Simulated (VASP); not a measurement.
A run of VASP 6.6.1 is set up as follows.

The input INCAR:

```
ALGO     = Normal         # electronic algorithm
EDIFF    = 1E-6           # SCF threshold, eV
ENCUT    = 500            # plane-wave cutoff, eV
GGA      = PE             # functional
GGA_COMPAT= F            
ISIF     = 2              # what is computed and relaxed
ISMEAR   = 0              # smearing method
LASPH    = T              # aspherical terms in the spheres
LCHARG   = F              # write CHGCAR
LREAL    = F              # projectors in reciprocal space
LWAVE    = F              # write WAVECAR
NBANDS   = 15             # bands
NELM     = 120            # most SCF steps
PREC     = Accurate       # precision mode
SIGMA    = 0.05           # smearing width, eV
```

File KPOINTS:

```
k-points
0
Gamma
  6 6 6
```

The input POSCAR:

```
CsI
1.0
    4.5667000000      0.0000000000      0.0000000000
    0.0000000000      4.5667000000      0.0000000000
    0.0000000000      0.0000000000      4.3383650000
Cs I
1 1
Direct
    0.0000000000      0.0000000000      0.0000000000
    0.5000000000      0.5000000000      0.5000000000
```

Potentials or basis: VASP PAW PBE potentials, release 64 (Cs_sv, I).

Launch:

```bash
$ cat potpaw_PBE.64/Cs_sv/POTCAR potpaw_PBE.64/I/POTCAR > POTCAR
$ mpirun -np 1 vasp_std > vasp.out
```

**Question.** What does it give for the band gap on the k mesh?

**Answer.** 3.79 eV (least direct gap 3.86 eV).

**Question.** What does it give for the pressure?

**Answer.** 1.6 GPa.

Stress tensor (GPa, compression positive):
```
1.26 0.00 0.00
0.00 1.26 0.00
0.00 0.00 2.26
```

Caveat: the cell differs from its parent crystal (strain -0.0500 x Voigt [0, 0, 1, 0, 0, 0]); spin-orbit coupling is left out, which moves the levels of the heavy elements. A k mesh can miss the band edges.

Run time: the PBE single point behind this (2 atoms in its input) needed 30 s on one MPI rank of Intel Xeon Platinum 8375C (Ice Lake). The host was shared, so the time is rough.
